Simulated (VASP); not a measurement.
Here is a VASP 6.6.1 calculation.

File INCAR:

```
SYSTEM = Mg5Te3
PREC = Accurate
ENCUT = 600
EDIFF = 1E-6
ISMEAR = 0
SIGMA = 0.1
LREAL = .FALSE.
LASPH = .TRUE.
NELM = 120
ALGO = Normal
ISIF = 2
LWAVE = .FALSE.
LCHARG = .FALSE.
GGA = PE
NBANDS = 24
GGA_COMPAT = .FALSE.
```

The input KPOINTS:

```
Automatic mesh
0
G
  3 3 3
  0 0 0
```

File POSCAR:

```
Mg5Te3
1.0
    4.2686960051      2.4645327877      3.9137707889
   -4.2686960051      2.4645327877      3.9137707889
    0.0000000000     -4.9290655753      3.9137707889
Mg Te
5 3
Direct
    0.7150219421      0.1981916921      0.7150219421
    0.7150219421      0.7150219421      0.1981916921
    0.1981916921      0.7150219421      0.7150219421
    0.7310618973      0.7310618973      0.7310618973
    0.0639622402      0.0639622402      0.0639622402
    0.4518197038      0.9944003286      0.4518197038
    0.4518197038      0.4518197038      0.9944003286
    0.9944003286      0.4518197038      0.4518197038
```

Potentials or basis: VASP PAW PBE potentials, release 64 (Mg, Te).

Launch:

```bash
$ cat potpaw_PBE.64/Mg/POTCAR potpaw_PBE.64/Te/POTCAR > POTCAR
$ mpirun -np 1 vasp_std > vasp.out
```

Task: Predict the band gap on the k mesh.

Result: Zero (bands 14 and 15 overlap by 0.20 eV).

Task: Estimate the largest force.

Result: 0.413 eV/Å.

Task: Predict the pressure.

Result: 0.8 GPa.

Forces on the atoms (eV/Å):
```
Mg  -0.001  0.001  0.104
Mg   0.000 -0.001  0.104
Mg   0.001  0.001  0.104
Mg   0.000  0.000 -0.411
Mg   0.000  0.000  0.413
Te   0.049 -0.028 -0.104
Te   0.000  0.056 -0.104
Te  -0.049 -0.028 -0.104
```

Caveat: semilocal functionals underestimate gaps, and a narrow one can read as zero; spin-orbit coupling is left out, which moves the levels of the heavy elements.

The PBE single point behind this (8 atoms in its input) needed 64 s of wall time on one MPI rank of Intel Xeon (Emerald Rapids). The host was shared with other jobs, which can slow a run.
